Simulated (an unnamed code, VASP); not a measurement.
Two plane-wave programs on SnO2

```
CELL_PARAMETERS angstrom
4.76872 0.00000 0.00000
0.00000 4.76872 0.00000
0.00000 0.00000 3.21137
ATOMIC_POSITIONS crystal
Sn 0.00000 0.00000 0.93305
Sn 0.50000 0.50000 0.56695
O 0.26196 0.35063 0.03841
O 0.23804 0.85063 0.46159
O 0.73804 0.64937 0.03841
O 0.76196 0.14937 0.46159
```

Change from the starting cell: mode 4 frozen in at -0.299 Å and mode 5 at -0.215 Å (largest displacements).

Alike in both runs: task single point; functional PBEsol; k mesh 6 × 6 × 8; occupations gaussian, width 0.05 eV; no spin polarisation.

|  | VASP | unnamed code |
| --- | --- | --- |
| version | VASP 6.6.1 | unnamed code |
| potentials or method | VASP PAW PBE potentials, release 64 (Sn_d, O) | scalar-relativistic, plane waves, PAW |
| plane-wave cutoff (eV) | 520 | 520 |
| valence electrons in the cell | 52 | 52 |

```csv
,VASP,unnamed code,unnamed code less VASP
gap on the k mesh at the Fermi level (eV),1.05,1.06,+0.011
least direct gap on the mesh (eV),1.15,1.16,+0.005
pressure (GPa),-2.4,-3.1,-0.68
"traceless stress, the component that is largest in VASP (GPa)",-1.35,-1.59,-0.245
rms of the force components (eV/Å),0.642,0.630,-0.0118
```

VASP's potentials were made for PBE, not for PBEsol, and the unnamed code warns of the same on its side. Atom by atom the forces differ by 0.024 eV/Å (rms over components). The functional is the same, so the differences come from potentials, cutoffs and numerics.

Time and hardware:

|  | VASP | unnamed code |
| --- | --- | --- |
| wall time | not given | 21 s |
| run on | 1 core | 2 threads |
| processor | Intel Xeon 8259CL | Arm Neoverse N1 |
| launch command | `mpirun -np 1 vasp_std > vasp.out` | `dft run input.yaml --threads 2 --pin off --max-ram 4096MiB --backend cpu --events-out ev --progress --plain --runs-dir out` |

Each run was timed once on a host shared with other jobs, which can slow it. A time includes anything else that the run computed. The unnamed code was a development build.
